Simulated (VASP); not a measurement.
# Si (P1) in VASP: single point with HSE06

Aim: the single point of Si with HSE06.

All numbers are computed with VASP 6.6.1; they aren't measurements. Logs are shortened: lines on timing, memory, paths and dates and some standing lists are left out, and cuts for length are marked.

## 1. The cell of the first run

The typed cell holds 15 atoms: a = 10.882 Å, b = 5.441 Å, c = 5.441 Å, α = 90.00°, β = 90.00°, γ = 90.00°.

## 2. Single point, HSE06

POSCAR

```
Si
1.0
   10.8817200000      0.0000000000      0.0000000000
    0.0000000000      5.4408600000      0.0000000000
    0.0000000000      0.0000000000      5.4408600000
Si
15
Direct
    0.0005740000      0.9966860000      0.9921590000
    0.0028620000      0.5036580000      0.5014090000
    0.2539240000      0.0032970000      0.4986950000
    0.1204690000      0.2497770000      0.2512250000
    0.1247400000      0.7467910000      0.7517610000
    0.3744750000      0.2449760000      0.7545420000
    0.3679700000      0.7566100000      0.2540310000
    0.5017240000      0.9954420000      0.9968840000
    0.5043080000      0.4982360000      0.5079880000
    0.7511870000      0.9969860000      0.4993270000
    0.7489650000      0.5033010000      0.0024170000
    0.6236760000      0.2419470000      0.2570220000
    0.6274030000      0.7549770000      0.7402560000
    0.8762100000      0.2501360000      0.7411620000
    0.8705500000      0.7615670000      0.2525200000
```

INCAR.step1

```
ALGO = Normal ; EDIFF = 1E-5
ENCUT = 400 ; GGA = PE
GGA_COMPAT = False ; ISIF = 2
ISMEAR = 0 ; LASPH = True
LREAL = False ; LWAVE = True
NBANDS = 43 ; NELECT = 62.0
NELM = 120 ; PREC = Accurate
SIGMA = 0.01
```

INCAR.step2

```
ALGO = Normal ; EDIFF = 1E-6
ENCUT = 400 ; GGA = PE
GGA_COMPAT = False ; HFSCREEN = 0.2079
ISIF = 2 ; ISMEAR = 0
ISTART = 1 ; LASPH = True
LCHARG = True ; LELF = True
LHFCALC = True ; LREAL = False
LVHAR = True ; LWAVE = False
NBANDS = 43 ; NELECT = 62.0
NELM = 120 ; PREC = Accurate
PRECFOCK = Fast ; SIGMA = 0.01
```

KPOINTS

```
k-points
0
Gamma
  1 1 1
```

Potentials or basis: VASP PAW PBE potentials, release 64 (Si).

On the command line:

```bash
$ cat potpaw_PBE.64/Si/POTCAR > POTCAR
$ cp INCAR.step1 INCAR
$ mpirun -np 1 vasp_gam > vasp.out
$ cp INCAR.step2 INCAR
$ mpirun -np 1 vasp_gam > vasp.out
```

OUTCAR:

```text
EDIFF = 1E-6
   ENCUT = 400
   GGA = PE
   HFSCREEN = 0.2079
   ISIF = 2
   ISMEAR = 0
   ISTART = 1
   LASPH = True
   LHFCALC = True
   LREAL = False
   NELECT = 62.0
   NELM = 120
   PREC = Accurate
   PRECFOCK = Fast

 ion  position               nearest neighbor table
   1  0.001  0.997  0.992-   5 2.32   4 2.36  14 2.37  15 2.38
   2  0.003  0.504  0.501-   5 2.32   4 2.32  14 2.35  15 2.42
   3  0.254  0.003  0.499-   7 2.26   6 2.32   4 2.39   5 2.41
   4  0.120  0.250  0.251-   2 2.32   1 2.36   3 2.39
   5  0.125  0.747  0.752-   2 2.32   1 2.32   3 2.41
   6  0.374  0.245  0.755-   3 2.32   8 2.35   9 2.39
   7  0.368  0.757  0.254-   3 2.26   8 2.40   9 2.47
   8  0.502  0.995  0.997-   6 2.35  13 2.35  12 2.36   7 2.40
   9  0.504  0.498  0.508-  13 2.31  12 2.34   6 2.39   7 2.47
  10  0.751  0.997  0.499-  15 2.27  13 2.29  12 2.33  14 2.34
  11  0.749  0.503  0.002-  15 2.36  13 2.38  12 2.41  14 2.42
  12  0.624  0.242  0.257-  10 2.33   9 2.34   8 2.36  11 2.41
  13  0.627  0.755  0.740-  10 2.29   9 2.31   8 2.35  11 2.38
  14  0.876  0.250  0.741-  10 2.34   2 2.35   1 2.37  11 2.42
  15  0.871  0.762  0.253-  10 2.27  11 2.36   1 2.38   2 2.42

  LATTYP: Found a simple tetragonal cell.
 ALAT       =     5.4408600000
 C/A-ratio  =     2.0000000000

  Lattice vectors:

 A1 = (   0.0000000000,   5.4408600000,   0.0000000000)
 A2 = (   0.0000000000,   0.0000000000,   5.4408600000)
 A3 = (  10.8817200000,   0.0000000000,   0.0000000000)

Analysis of symmetry for initial positions (statically):
=====================================================================
 Subroutine PRICEL returns:
 Original cell was already a primitive cell.

 Routine SETGRP: Setting up the symmetry group for a
 simple tetragonal supercell.

 Subroutine GETGRP returns: Found  1 space group operations
 (whereof  1 operations were pure point group operations)
 out of a pool of 16 trial point group operations.

The static configuration has the point symmetry C_1 .

Analysis of symmetry for dynamics (positions and initial velocities):
=====================================================================
 Subroutine PRICEL returns:
 Original cell was already a primitive cell.

 Routine SETGRP: Setting up the symmetry group for a
 simple tetragonal supercell.

 Subroutine GETGRP returns: Found  1 space group operations
 (whereof  1 operations were pure point group operations)
 out of a pool of 16 trial point group operations.

The dynamic configuration has the point symmetry C_1 .

 Subroutine INISYM returns: Found  1 space group operations
 (whereof  1 operations are pure point group operations),
 and found     1 'primitive' translations

----------------------------------------------------------------------------------------

                                     Primitive cell

  volume of cell :     322.1311

  direct lattice vectors                    reciprocal lattice vectors
    10.881720000  0.000000000  0.000000000     0.091897237  0.000000000  0.000000000
     0.000000000  5.440860000  0.000000000     0.000000000  0.183794474  0.000000000
     0.000000000  0.000000000  5.440860000     0.000000000  0.000000000  0.183794474

  length of vectors
    10.881720000  5.440860000  5.440860000     0.091897237  0.183794474  0.183794474

  position of ions in fractional coordinates (direct lattice)
     0.000574000  0.996686000  0.992159000
     0.002862000  0.503658000  0.501409000
     0.253924000  0.003297000  0.498695000
     0.120469000  0.249777000  0.251225000
     0.124740000  0.746791000  0.751761000
     0.374475000  0.244976000  0.754542000
     0.367970000  0.756610000  0.254031000
     0.501724000  0.995442000  0.996884000
     0.504308000  0.498236000  0.507988000
     0.751187000  0.996986000  0.499327000
     0.748965000  0.503301000  0.002417000
     0.623676000  0.241947000  0.257022000
     0.627403000  0.754977000  0.740256000
     0.876210000  0.250136000  0.741162000
     0.870550000  0.761567000  0.252520000

  ion indices of the primitive-cell ions
   primitive index   ion index
                 1           1
                 2           2
                 3           3
                 4           4
                 5           5
                 6           6
                 7           7
                 8           8
                 9           9
                10          10
                11          11
                12          12
                13          13
                14          14
                15          15

----------------------------------------------------------------------------------------

 KPOINTS: k-points

Automatic generation of k-mesh.
 Grid dimensions read from file:
 generate k-points for:    1    1    1

 Generating k-lattice:

  Cartesian coordinates                     Fractional coordinates (reciprocal lattice)
     0.091897237  0.000000000  0.000000000     1.000000000  0.000000000  0.000000000
     0.000000000  0.183794474  0.000000000     0.000000000  1.000000000  0.000000000
     0.000000000  0.000000000  0.183794474     0.000000000  0.000000000  1.000000000

  Length of vectors
     0.091897237  0.183794474  0.183794474

  Shift w.r.t. Gamma in fractional coordinates (k-lattice)
     0.000000000  0.000000000  0.000000000

 Subroutine IBZKPT returns following result:
 ===========================================

 Found      1 irreducible k-points:

 Following reciprocal coordinates:
            Coordinates               Weight
  0.000000  0.000000  0.000000      1.000000
   k-points           NKPTS =      1   k-points in BZ     NKDIM =      1   number of bands    NBANDS=     43
   number of dos      NEDOS =    301   number of ions     NIONS =     15
   total plane-waves  NPLWV =  93312
   dimension x,y,z NGX =    72 NGY =   36 NGZ =   36
   dimension x,y,z NGXF=   144 NGYF=   72 NGZF=   72
   ions per type =              15
   NGX,Y,Z   is equivalent  to a cutoff of  11.00, 11.00, 11.00 a.u.
   NGXF,Y,Z  is equivalent  to a cutoff of  22.00, 22.00, 22.00 a.u.
 SYSTEM =  unknown system
   PREC   = accura    normal or accurate (medium, high low for compatibility)
   ISTART =      1    job   : 0-new  1-cont  2-samecut
   ICHARG =      0    charge: 1-file 2-atom 10-const
   ISPIN  =      1    spin polarized calculation?
   LNONCOLLINEAR =      F non collinear calculations
   LSORBIT =      F    spin-orbit coupling
   LASPH  =      T    aspherical Exc in radial PAW
   ENCUT  =  400.0 eV  29.40 Ry    5.42 a.u.  17.75  8.87  8.87*2*pi/ulx,y,z
   NELM   =    120;   NELMIN=  2; NELMDL=  0     # of ELM steps
   EDIFF  = 0.1E-05   stopping-criterion for ELM
   LREAL  =      F    real-space projection
   EDIFFG = 0.1E-04   stopping-criterion for IOM
   NSW    =      0    number of steps for IOM
   IBRION =     -1    ionic relax: 0-MD 1-quasi-New 2-CG
   NFREE  =      0    steps in history (QN), initial steepest desc. (CG)
   ISIF   =      2    stress and relaxation
   ISYM   =      3    0-nonsym 1-usesym 2-fastsym
   POTIM  = 0.5000    time-step for ionic-motion
   TEBEG  =    0.0;   TEEND  =   0.0 temperature during run
   PSTRESS=    0.0 pullay stress
   NELECT =      62.0000    total number of electrons
   NUPDOWN=      -1.0000    fix difference up-down
   EMIN   =  10.00;   EMAX   =-10.00  energy-range for DOS
   EFERMI =   0.00;   METHOD = LEGACY
   ISMEAR =     0;   SIGMA  =   0.01  broadening in eV -4-tet -1-fermi 0-gaus
   EFERMI_NEDOS =   21; number of points for ismear=-14 and -15
   IALGO  =     38    algorithm
   IMIX   =      1    mixing-type and parameters
     AMIX     =   0.40;   BMIX     =  1.00
     AMIX_MAG =   1.60;   BMIX_MAG =  1.00
  volume/ion in A,a.u.               =      21.48       144.92
  Fermi-wavevector in a.u.,A,eV,Ry     =   0.945209  1.786186 12.155718  0.893420
  Thomas-Fermi vector in A             =   2.073088
   LORBIT       =      0    0 simple, 1 ext, 2 COOP (PROOUT), +10 PAW based schemes
   GGA     = PE    functional components
   LHFCALC =     T    Hartree Fock is set to
   PRECFOCK=fast      Normal, Fast or Accurate (Low or Medium for compatibility)
   ENCUT4O =  -1.0   cutoff for four orbital integrals eV
   NKREDX  =     1    reduce k-point grid by
   NKREDY  =     1    reduce k-point grid by
   NKREDZ  =     1    reduce k-point grid by
   AEXX    =    0.2500 exact exchange contribution
   HFSCREEN=    0.2079 screening length (either q_TF or 0.3 A-1)
   HFSCREENC=   0.2079 screening length for correlation (either q_TF or 0.3 A-1)
   ENCUTFOCK=  -1.0 apply spherical cutoff to Coloumb kernel
   IVDW    =     0    specifies the selected vdW correction
   LEPSILON=     F    determine dielectric tensor
   LRPA    =     F    only Hartree local field effects (RPA)
 non-spin polarized calculation
 Gauss-broadening in eV      SIGMA  =   0.01
  energy-cutoff  :      400.00
  volume of cell :      322.13
 maximum number of plane-waves:      2926
 NGX is ok and might be reduce to    70

 number of electron      61.9999999 magnetization

 Free energy of the ion-electron system (eV)
  ---------------------------------------------------
  ext. energy  EPLUGINS =         0.00000000
  ---------------------------------------------------
  free energy    TOTEN  =       -74.17565326 eV

  energy without entropy =      -74.17565326  energy(sigma->0) =      -74.17565326

 E-fermi :   5.8598     XC(G=0):  -7.7297

 val. band max:        5.7851038602   @ k =   0.0000   0.0000   0.0000
 cond. band min:       6.1605537586   @ k =   0.0000   0.0000   0.0000
 fundamental gap:      0.3754498984
 Fermi energy:         5.8597726474

 k-point     1 :       0.0000    0.0000    0.0000
  band No.  band energies     occupation
      1      -8.3719      2.00000
      2      -7.2089      2.00000
      3      -6.8298      2.00000
      4      -4.1550      2.00000
      5      -3.9966      2.00000
      6      -3.9663      2.00000
      7      -3.8587      2.00000
      8      -3.8096      2.00000
      9      -3.6811      2.00000
     10      -3.5738      2.00000
     11      -3.3180      2.00000
     12      -3.2288      2.00000
     13      -0.2603      2.00000
     14       0.4689      2.00000
     15       0.6198      2.00000
     16       0.6525      2.00000
     17       0.6735      2.00000
     18       1.3063      2.00000
     19       1.4071      2.00000
     20       1.4856      2.00000
     21       1.6620      2.00000
     22       1.9557      2.00000
     23       2.0185      2.00000
     24       2.5468      2.00000
     25       2.7419      2.00000
     26       2.8261      2.00000
     27       2.8999      2.00000
     28       3.6389      2.00000
     29       3.8311      2.00000
     30       5.5660      2.00000
     31       5.7851      2.00000
     32       6.1606      0.00000
     33       6.2105      0.00000
     34       6.2608      0.00000
     35       6.3168      0.00000
     36       6.4868      0.00000
     37       6.6412      0.00000
     38       6.7428      0.00000
     39       7.1966      0.00000
     40       7.2389      0.00000
     41       8.5264      0.00000
     42       8.6086      0.00000
     43       8.6805      0.00000

------------------------ aborting loop because EDIFF is reached ----------------------------------------

  FORCE on cell =-STRESS in cart. coord.  units (eV):
  Direction    XX          YY          ZZ          XY          YZ          ZX
  --------------------------------------------------------------------------------------
  -------------------------------------------------------------------------------------
  Total        4.2556854     23.6170691     27.4478966     -1.7853974      3.5701239     -0.9383386
  in kB       21.1664221    117.4637693    136.5170836     -8.8799971     17.7566577     -4.6669969
  external PRESSURE =      91.7157583 kB  Pullay stress =       0.0000000 kB

 VOLUME and BASIS-vectors are now :
 -----------------------------------------------------------------------------
  energy-cutoff  :      400.00
  volume of cell :      322.13
      direct lattice vectors                 reciprocal lattice vectors
    10.881720000  0.000000000  0.000000000     0.091897237  0.000000000  0.000000000
     0.000000000  5.440860000  0.000000000     0.000000000  0.183794474  0.000000000
     0.000000000  0.000000000  5.440860000     0.000000000  0.000000000  0.183794474

 POSITION                                       TOTAL-FORCE (eV/Angst)
 -----------------------------------------------------------------------------------
      0.00625      5.42283      5.39820        -0.010018      0.162552     -0.496671
      0.03114      2.74033      2.72810         0.187177     -0.013559      0.259286
      2.76313      0.01794      2.71333        -1.548575      0.314493      0.473252
      1.31091      1.35900      1.36688        -0.575841     -0.134492      0.445360
      1.35739      4.06319      4.09023        -0.087186      0.129045     -0.606603
      4.07493      1.33288      4.10536         0.970480      0.366630     -0.559353
      4.00415      4.11661      1.38215         1.107678     -0.772167      0.088163
      5.45962      5.41606      5.42391         0.611883     -0.157177     -0.085250
      5.48774      2.71083      2.76389        -0.444172      0.035437     -0.324862
      8.17421      5.42446      2.71677        -0.783108      0.690448      0.372452
      8.15003      2.73839      0.01315        -0.425993     -0.624920     -0.377124
      6.78667      1.31640      1.39842        -0.075094      0.740320     -0.316839
      6.82722      4.10772      4.02763         0.475555     -0.313824      1.192539
      9.53467      1.36095      4.03256         0.342588      0.297817      0.571120
      9.47308      4.14358      1.37393         0.254626     -0.720601     -0.635470
 -----------------------------------------------------------------------------------
    total drift:                                0.000036     -0.000579      0.000594

  FREE ENERGIE OF THE ION-ELECTRON SYSTEM (eV)
  ---------------------------------------------------
  free  energy   TOTEN  =       -74.1756532590 eV

  energy  without entropy=      -74.1756532590  energy(sigma->0) =      -74.17565326
```

Run time: 92 s. Hardware: 1 thread of Intel Xeon Platinum 8488C (Sapphire Rapids), shared host; peak memory 0.36 GiB.

Results:

```
Free energy   : -74.1757 eV
Largest force : 1.650 eV/Å
```

Forces in eV/Å, atoms in the order of the input:
```
Si  -0.010  0.163 -0.497
Si   0.187 -0.014  0.259
Si  -1.549  0.314  0.473
Si  -0.576 -0.134  0.445
Si  -0.087  0.129 -0.607
Si   0.970  0.367 -0.559
Si   1.108 -0.772  0.088
Si   0.612 -0.157 -0.085
Si  -0.444  0.035 -0.325
Si  -0.783  0.690  0.372
Si  -0.426 -0.625 -0.377
Si  -0.075  0.740 -0.317
Si   0.476 -0.314  1.193
Si   0.343  0.298  0.571
Si   0.255 -0.721 -0.635
```

Levels at points of the mesh, in eV from the Fermi level:
| k point | band 27 | band 28 | band 29 | band 30 | band 31 | band 32 | band 33 | band 34 | band 35 | band 36 |
| --- | --- | --- | --- | --- | --- | --- | --- | --- | --- | --- |
| (0.00, 0.00, 0.00) | -2.96 | -2.22 | -2.03 | -0.29 | -0.07 | 0.30 | 0.35 | 0.40 | 0.46 | 0.63 |

Caveat: the k points lie up to 1.15 Å⁻¹ apart, too coarse for converged energies, forces and pressures; the cell carries a net charge on a neutralising background, which shifts energy and pressure; the cell is charged against a uniform background, so pressure and absolute levels hang on convention; the PAW data sets were made with another functional, which shifts forces and pressure a little.
